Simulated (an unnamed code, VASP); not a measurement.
# NbRe2 in VASP and in the unnamed code

The input INCAR:

```
ALGO     = Fast           # electronic algorithm
EDIFF    = 1E-7           # SCF threshold, eV
EDIFFG   = -0.01          # ionic threshold
ENCUT    = 600            # plane-wave cutoff, eV
GGA      = PE             # functional
IBRION   = 2              # ionic algorithm
ISIF     = 3              # what is computed and relaxed
ISMEAR   = 0              # smearing method
LASPH    = True           # aspherical terms in the spheres
LCHARG   = False          # write CHGCAR
LREAL    = False          # projectors in reciprocal space
LWAVE    = False          # write WAVECAR
NELM     = 60             # most SCF steps
NSW      = 100            # ionic steps
PREC     = Accurate       # precision mode
SIGMA    = 0.1            # smearing width, eV
```

KPOINTS

```
k-points
0
Gamma
  12 12 18
```

The input POSCAR:

```
NbRe2
1.0
    4.6480540603      0.0000000000      0.0000000000
   -2.3240270301      4.0253328944      0.0000000000
    0.0000000000      0.0000000000      2.6057475407
Nb Re
1 2
Direct
    0.0000000000      0.0000000000      0.0000000000
    0.3333333333      0.6666666667      0.5000000000
    0.6666666667      0.3333333333      0.5000000000
```

Input for the unnamed code:

```yaml
crystal:
  lattice:
    - [4.6480540603, 0.0, 0.0]
    - [-2.3240270301, 4.0253328944, 0.0]
    - [0.0, 0.0, 2.6057475407]
  atoms:
    - { symbol: Nb, position: [0.0, 0.0, 0.0] }
    - { symbol: Re, position: [0.3333333333, 0.6666666667, 0.5] }
    - { symbol: Re, position: [0.6666666667, 0.3333333333, 0.5] }
basis:
  ecutwfc: 420
kpoints:
  mp_grid: { grid: [12, 12, 18] }
hamiltonian:
  xc: pbe
scf:
  occupations: { method: gaussian, width: 0.1 }
output:
  forces: true
  stress: true
  eigenvalues: true
relax:
  adjacent_minimum: "off"
  f_tol: 0.01
  max_steps: 80
  cell: { stress_tol: 0.05 }
```

Alike in both runs: task relaxation of cell and atoms; functional PBE; k mesh 12 × 12 × 18; occupations gaussian, width 0.1 eV; no spin polarisation.

|  | VASP | unnamed code |
| --- | --- | --- |
| version | VASP 6.6.1 | unnamed code |
| potentials or method | VASP PAW PBE potentials, release 64 (Nb_sv, Re) | scalar-relativistic, plane waves, PAW |
| plane-wave cutoff (eV) | 600 | 420 |
| valence electrons in the cell | 27 | 43 |

```csv
,VASP,unnamed code,unnamed code less VASP
"gap on the k mesh at the Fermi level, each at its own relaxed structure (eV)",none,none,-
relaxed volume (Å³/atom),16.21,16.24,+0.034
relaxed length of the cell vector where the two differ most in proportion (Å),2.608,2.611,+0.0033
```

A gap of «none» marks a metal or a gap that the smearing closes. VASP's potentials hold 27 valence electrons a cell and the unnamed code's 43, so a difference there can come from the potentials and not from the codes.

Spin-orbit coupling is off throughout.

Wall times: PBE cell relaxation in the unnamed code, 32 s on one thread of Intel Xeon 6975P-C (Granite Rapids). Each time covers all that its run computed. The hosts were shared with other jobs. The unnamed code was a development build.
